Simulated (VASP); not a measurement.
# AlGeSbH2 (Pmm2) in VASP: relaxation of cell and atoms with PBE

Aim: the relaxation of cell and atoms of AlGeSbH2 with PBE.

Everything below comes from runs of VASP 6.6.1. Logs are shortened: lines on timing, memory, paths and dates and some standing lists are left out, and cuts for length are marked.

## 1. The cell of the first run

Symmetry: Pmm2, No. 25, orthorhombic system. The conventional cell has a = 4.142 Å, b = 4.186 Å, c = 4.163 Å, α = 90.00°, β = 90.00°, γ = 90.00°. Al (site symmetry mm2) has 4 H at 2.03 to 2.14 Å and 2 Ge at 2.10 Å within 2.7 Å. Within 3.1 Å of Ge (site symmetry mm2) lie 2 Al at 2.10 Å and 4 Sb at 2.87 to 3.01 Å and 8 H at 2.90 to 3.00 Å. Sb (site symmetry mm2) has 4 Ge at 2.87 to 3.01 Å and 8 H at 2.94 to 2.95 Å and 8 Al at 3.59 to 3.62 Å within 3.8 Å. Within 2.7 Å of H (site symmetry mm2) lie 2 Al at 2.07 Å. H (site symmetry mm2) has 2 Al at 2.03 to 2.14 Å within 2.7 Å.

The cell was generated, and may not be a known phase.

## 2. Relaxation of cell and atoms, PBE

INCAR

```
ALGO     = Normal         # electronic algorithm
EDIFF    = 1E-7           # SCF threshold, eV
EDIFFG   = -0.08          # ionic threshold
ENCUT    = 500            # plane-wave cutoff, eV
GGA      = PE             # functional
GGA_COMPAT= F            
IBRION   = 2              # ionic algorithm
ISIF     = 3              # what is computed and relaxed
ISMEAR   = 0              # smearing method
LASPH    = T              # aspherical terms in the spheres
LCHARG   = F              # write CHGCAR
LREAL    = F              # projectors in reciprocal space
LWAVE    = F              # write WAVECAR
NELM     = 120            # most SCF steps
NELMIN   = 4            
NSW      = 36             # ionic steps
PREC     = Accurate       # precision mode
SIGMA    = 0.15           # smearing width, eV
```

KPOINTS

```
k-points
0
Gamma
  3 3 3
```

POSCAR

```
AlGeSbH2
1.0
    4.1423996200      0.0000000000      0.0000000000
    0.0000000000      4.1857046100      0.0000000000
    0.0000000000      0.0000000000      4.1630490100
Al Ge Sb H
1 1 1 2
Direct
    0.5000000000      0.5000000000      0.5113210100
    0.5000000000      0.0000000000      0.4811430000
    0.0000000000      0.0000000000      0.0044580000
    0.0000000000      0.5000000000      0.5048430000
    0.5000000000      0.5000000000      0.9982360000
```

Potentials or basis: VASP PAW PBE potentials, release 64 (Al, Ge_d, Sb, H).

Launch:

```
> cat potpaw_PBE.64/Al/POTCAR potpaw_PBE.64/Ge_d/POTCAR potpaw_PBE.64/Sb/POTCAR potpaw_PBE.64/H/POTCAR > POTCAR
> mpirun -np 1 vasp_std > vasp.out
```

OUTCAR:

```text
EDIFF = 1E-7
   EDIFFG = -0.08
   ENCUT = 500
   GGA = PE
   IBRION = 2
   ISIF = 3
   ISMEAR = 0
   LASPH = T
   LREAL = F
   NELM = 120
   NELMIN = 4
   NSW = 36
   PREC = Accurate

 ion  position               nearest neighbor table
   1  0.500  0.500  0.511-   5 2.03   4 2.07   4 2.07   2 2.10   2 2.10
   2  0.500  0.000  0.481-   1 2.10   1 2.10   3 2.87   3 2.87   3 3.01   3 3.01
   3  0.000  0.000  0.004-   2 2.87   2 2.87   2 3.01   2 3.01
   4  0.000  0.500  0.505-   1 2.07   1 2.07
   5  0.500  0.500  0.998-   1 2.03

  LATTYP: Found a simple orthorhombic cell.
 ALAT       =     4.1423996200
 B/A-ratio  =     1.0049848860
 C/A-ratio  =     1.0104540831

  Lattice vectors:

 A1 = (  -4.1423996200,   0.0000000000,   0.0000000000)
 A2 = (   0.0000000000,   0.0000000000,   4.1630490100)
 A3 = (   0.0000000000,   4.1857046100,   0.0000000000)

Analysis of symmetry for initial positions (statically):
=====================================================================
 Subroutine PRICEL returns:
 Original cell was already a primitive cell.

 Routine SETGRP: Setting up the symmetry group for a
 simple orthorhombic supercell.

 Subroutine GETGRP returns: Found  4 space group operations
 (whereof  4 operations were pure point group operations)
 out of a pool of  8 trial point group operations.

The static configuration has the point symmetry C_2v.

Analysis of symmetry for dynamics (positions and initial velocities):
=====================================================================
 Subroutine PRICEL returns:
 Original cell was already a primitive cell.

 Routine SETGRP: Setting up the symmetry group for a
 simple orthorhombic supercell.

 Subroutine GETGRP returns: Found  4 space group operations
 (whereof  4 operations were pure point group operations)
 out of a pool of  8 trial point group operations.

The dynamic configuration has the point symmetry C_2v.

 Subroutine INISYM returns: Found  4 space group operations
 (whereof  4 operations are pure point group operations),
 and found     1 'primitive' translations

----------------------------------------------------------------------------------------

                                     Primitive cell

  volume of cell :      72.1825

  direct lattice vectors                    reciprocal lattice vectors
     4.142399620  0.000000000  0.000000000     0.241405970  0.000000000  0.000000000
     0.000000000  4.185704610  0.000000000     0.000000000  0.238908402  0.000000000
     0.000000000  0.000000000  4.163049010     0.000000000  0.000000000  0.240208558

  length of vectors
     4.142399620  4.185704610  4.163049010     0.241405970  0.238908402  0.240208558

  position of ions in fractional coordinates (direct lattice)
     0.500000000  0.500000000  0.511321010
     0.500000000  0.000000000  0.481143000
     0.000000000  0.000000000  0.004458000
     0.000000000  0.500000000  0.504843000
     0.500000000  0.500000000  0.998236000

  ion indices of the primitive-cell ions
   primitive index   ion index
                 1           1
                 2           2
                 3           3
                 4           4
                 5           5

----------------------------------------------------------------------------------------

 KPOINTS: k-points

Automatic generation of k-mesh.
 Grid dimensions read from file:
 generate k-points for:    3    3    3

 Generating k-lattice:

  Cartesian coordinates                     Fractional coordinates (reciprocal lattice)
     0.080468657  0.000000000  0.000000000     0.333333333  0.000000000  0.000000000
     0.000000000  0.079636134  0.000000000     0.000000000  0.333333333  0.000000000
     0.000000000  0.000000000  0.080069519     0.000000000  0.000000000  0.333333333

  Length of vectors
     0.080468657  0.079636134  0.080069519

  Shift w.r.t. Gamma in fractional coordinates (k-lattice)
     0.000000000  0.000000000  0.000000000

 Subroutine IBZKPT returns following result:
 ===========================================

 Found      8 irreducible k-points:

 Following reciprocal coordinates:
            Coordinates               Weight
  0.000000  0.000000  0.000000      1.000000
  0.333333  0.000000  0.000000      2.000000
  0.000000  0.333333  0.000000      2.000000
  0.333333  0.333333  0.000000      4.000000
  0.000000  0.000000  0.333333      2.000000
  0.333333  0.000000  0.333333      4.000000
  0.000000  0.333333  0.333333      4.000000
  0.333333  0.333333  0.333333      8.000000
   k-points           NKPTS =      8   k-points in BZ     NKDIM =      8   number of bands    NBANDS=     16
   number of dos      NEDOS =    301   number of ions     NIONS =      5
   total plane-waves  NPLWV =  28800
   dimension x,y,z NGX =    30 NGY =   32 NGZ =   30
   dimension x,y,z NGXF=    60 NGYF=   64 NGZF=   60
   ions per type =               1   1   1   2
   NGX,Y,Z   is equivalent  to a cutoff of  12.04, 12.71, 11.98 a.u.
   NGXF,Y,Z  is equivalent  to a cutoff of  24.08, 25.42, 23.96 a.u.
 SYSTEM =  unknown system
   PREC   = accura    normal or accurate (medium, high low for compatibility)
   ISTART =      0    job   : 0-new  1-cont  2-samecut
   ICHARG =      2    charge: 1-file 2-atom 10-const
   ISPIN  =      1    spin polarized calculation?
   LNONCOLLINEAR =      F non collinear calculations
   LSORBIT =      F    spin-orbit coupling
   LASPH  =      T    aspherical Exc in radial PAW
   ENCUT  =  500.0 eV  36.75 Ry    6.06 a.u.   7.55  7.63  7.59*2*pi/ulx,y,z
   NELM   =    120;   NELMIN=  4; NELMDL= -5     # of ELM steps
   EDIFF  = 0.1E-06   stopping-criterion for ELM
   LREAL  =      F    real-space projection
   EDIFFG = -.8E-01   stopping-criterion for IOM
   NSW    =     36    number of steps for IOM
   IBRION =      2    ionic relax: 0-MD 1-quasi-New 2-CG
   NFREE  =      1    steps in history (QN), initial steepest desc. (CG)
   ISIF   =      3    stress and relaxation
   ISYM   =      2    0-nonsym 1-usesym 2-fastsym
   POTIM  = 0.5000    time-step for ionic-motion
   TEBEG  =    0.0;   TEEND  =   0.0 temperature during run
   PSTRESS=    0.0 pullay stress
   NELECT =      24.0000    total number of electrons
   NUPDOWN=      -1.0000    fix difference up-down
   EMIN   =  10.00;   EMAX   =-10.00  energy-range for DOS
   EFERMI =   0.00;   METHOD = LEGACY
   ISMEAR =     0;   SIGMA  =   0.15  broadening in eV -4-tet -1-fermi 0-gaus
   EFERMI_NEDOS =   21; number of points for ismear=-14 and -15
   IALGO  =     38    algorithm
   IMIX   =      4    mixing-type and parameters
     AMIX     =   0.40;   BMIX     =  1.00
     AMIX_MAG =   1.60;   BMIX_MAG =  1.00
  volume/ion in A,a.u.               =      14.44        97.42
  Fermi-wavevector in a.u.,A,eV,Ry     =   1.134143  2.143220 17.500912  1.286281
  Thomas-Fermi vector in A             =   2.270847
   LORBIT       =      0    0 simple, 1 ext, 2 COOP (PROOUT), +10 PAW based schemes
   GGA     = PE    functional components
   LHFCALC =     F    Hartree Fock is set to
   AEXX    =    0.0000 exact exchange contribution
   IVDW    =     0    specifies the selected vdW correction
   LEPSILON=     F    determine dielectric tensor
   LRPA    =     F    only Hartree local field effects (RPA)
 conjugate gradient relaxation of ions
 non-spin polarized calculation
 Gauss-broadening in eV      SIGMA  =   0.15
  energy-cutoff  :      500.00
  volume of cell :       72.18
 maximum number of plane-waves:      1847
 NGX is ok and might be reduce to    30

--------------------------------------- Ionic step        1  -------------------------------------------

 number of electron      24.0000023 magnetization

 Free energy of the ion-electron system (eV)
  ---------------------------------------------------
  ext. energy  EPLUGINS =         0.00000000
  ---------------------------------------------------
  free energy    TOTEN  =       -15.23671340 eV

  energy without entropy =      -15.19314008  energy(sigma->0) =      -15.21492674

 E-fermi :   6.2878     XC(G=0): -10.1740

 val. band max:        6.2547790042   @ k =   0.0000   0.3333   0.3333
 cond. band min:       6.4354620732   @ k =   0.3333   0.0000   0.0000
 fundamental gap:      0.1806830690
 Fermi energy:         6.2878191493

 k-point     1 :       0.0000    0.0000    0.0000
  band No.  band energies     occupation
      1     -18.2462      2.00000
      2     -18.1460      2.00000
      3     -18.1369      2.00000
      4     -18.1350      2.00000
      5     -18.1313      2.00000
      6      -6.2530      2.00000
[... 8 lines left out ...]
     15      10.2791      0.00000
     16      12.1853      0.00000
[... 241 lines left out ...]
  FREE ENERGIE OF THE ION-ELECTRON SYSTEM (eV)
  ---------------------------------------------------
  free  energy   TOTEN  =       -17.0804999518 eV

  energy  without entropy=      -17.0257799462  energy(sigma->0) =      -17.05313995

 E-fermi :   4.1228     XC(G=0):  -9.1796

 val. band max:        3.7997470777   @ k =   0.3333   0.3333   0.3333
 cond. band min:       4.1650193435   @ k =   0.3333   0.3333   0.0000
 fundamental gap:      0.3652722657
 Fermi energy:         4.1228336298

 k-point     1 :       0.0000    0.0000    0.0000
  band No.  band energies     occupation
      1     -20.2520      2.00000
      2     -20.2446      2.00000
      3     -20.2258      2.00000
      4     -20.2150      2.00000
      5     -20.2070      2.00000
      6      -7.4483      2.00000
[... 8 lines left out ...]
     15       7.8483      0.00000
     16       8.5098      0.00000
[... 116 lines left out ...]
  band No.  band energies     occupation
      1     -20.2593      2.00000
      2     -20.2386      2.00000
      3     -20.2203      2.00000
      4     -20.2159      2.00000
      5     -20.2080      2.00000
      6      -5.4004      2.00000
[... 8 lines left out ...]
     15       9.2331      0.00000
     16       9.5976      0.00000

[... ionic steps 4 to 9 ...]

--------------------------------------- Ionic step       10  -------------------------------------------

 number of electron      24.0000025 magnetization

------------------------ aborting loop because EDIFF is reached ----------------------------------------

  FORCE on cell =-STRESS in cart. coord.  units (eV):
  Direction    XX          YY          ZZ          XY          YZ          ZX
  --------------------------------------------------------------------------------------
  -------------------------------------------------------------------------------------
  Total       -0.2063858     -0.3102473     -0.3580492      0.0000000      0.0000000      0.0000000
  in kB       -4.0801768     -6.1334829     -7.0785106      0.0000000      0.0000000      0.0000000
  external PRESSURE =      -5.7640568 kB  Pullay stress =       0.0000000 kB
[... 63 lines left out ...]
  energy  without entropy=      -17.4528848810  energy(sigma->0) =      -17.46856307

--------------------------------------- Ionic step       12  -------------------------------------------

 number of electron      24.0000010 magnetization

 Free energy of the ion-electron system (eV)
  ---------------------------------------------------
  ext. energy  EPLUGINS =         0.00000000
  ---------------------------------------------------
  free energy    TOTEN  =       -17.48839285 eV

  energy without entropy =      -17.45889775  energy(sigma->0) =      -17.47364530

 E-fermi :   5.2963     XC(G=0):  -9.6482

 val. band max:        5.2873990727   @ k =   0.0000   0.0000   0.3333
 cond. band min:       5.3022402968   @ k =   0.3333   0.0000   0.0000
 fundamental gap:      0.0148412241
 Fermi energy:         5.2962643381

 k-point     1 :       0.0000    0.0000    0.0000
  band No.  band energies     occupation
      1     -19.1657      2.00000
      2     -19.1557      2.00000
      3     -19.1423      2.00000
      4     -19.1162      2.00000
      5     -19.1159      2.00000
      6      -7.1885      2.00000
[... 8 lines left out ...]
     15       9.1963      0.00000
     16       9.6705      0.00000
[... 163 lines left out ...]
  FREE ENERGIE OF THE ION-ELECTRON SYSTEM (eV)
  ---------------------------------------------------
  free  energy   TOTEN  =       -17.4883928467 eV

  energy  without entropy=      -17.4588977464  energy(sigma->0) =      -17.47364530

 reached required accuracy - stopping structural energy minimisation
```

Run time: 2.3 min. Hardware: 1 thread of Intel Xeon 8481C, shared host; peak memory 0.18 GiB.

What came out:

```
Free energy                           : -17.4884 eV
Relaxed volume                        : 16.05 Å³/atom
Relaxed cell                          : a = 3.801 Å, b = 5.539 Å, c = 3.811 Å, α = 90.00°, β = 90.00°, γ = 90.00°
Space group after relaxing (to 0.1 Å) : Pmm2 (No. 25)
Energy gained by relaxing             : 450.3 meV/atom
Ionic steps                           : 12
Pressure after relaxing               : -0.3 GPa
Largest force after relaxing          : 0.074 eV/Å
Band gap on the k mesh                : zero (bands 12 and 13 overlap by 0.89 eV)
```

Forces on the atoms (eV/Å):
```
Al   0.000  0.000 -0.074
Ge   0.000  0.000 -0.007
Sb   0.000  0.000  0.039
H    0.000  0.000 -0.004
H    0.000  0.000  0.047
```

The path:
| step | energy change (eV) | largest force (eV/Å) | pressure (GPa) | volume (Å³) |
| --- | --- | --- | --- | --- |
| 1 | 0.0000 | 0.8181 | 13.02 | 72.18 |
| 2 | -1.8156 | 0.2900 | -3.54 | 83.81 |
| 3 | -1.8438 | 0.2629 | -4.11 | 84.76 |
| 4 | -1.8875 | 0.2108 | -5.09 | 86.65 |
| 5 | -1.9285 | 0.3632 | -5.98 | 90.30 |
| 6 | -2.1851 | 0.7597 | 0.15 | 82.11 |
| 7 | -2.1869 | 0.7428 | -0.40 | 82.65 |
| 8 | -2.2354 | 0.2009 | 0.04 | 81.25 |
| 9 | -2.2395 | 0.1773 | 0.32 | 80.72 |
| 10 | -2.2475 | 0.0967 | -0.58 | 81.04 |
| 11 | -2.2475 | 0.0914 | -0.66 | 81.07 |
| 12 | -2.2517 | 0.0743 | -0.29 | 80.24 |

Final structure:
```
CELL_PARAMETERS angstrom
3.80122 0.00000 0.00000
0.00000 5.53858 0.00000
0.00000 0.00000 3.81150
ATOMIC_POSITIONS crystal
Al 0.50000 0.50000 0.52027
Ge 0.50000 0.00000 0.48766
Sb 0.00000 0.00000 0.98724
H 0.00000 0.50000 0.50131
H 0.50000 0.50000 0.00352
```

Caveat: the k points lie up to 0.55 Å⁻¹ apart in the final cell, too coarse for converged energies and pressures of a metal; a cell axis changed by over 15 % at a fixed basis, so the end point is rough; spin-orbit coupling is left out, which moves the levels of the heavy elements; the relaxation stopped at a loose force limit of 0.08 eV/Å, so its end isn't a converged minimum.
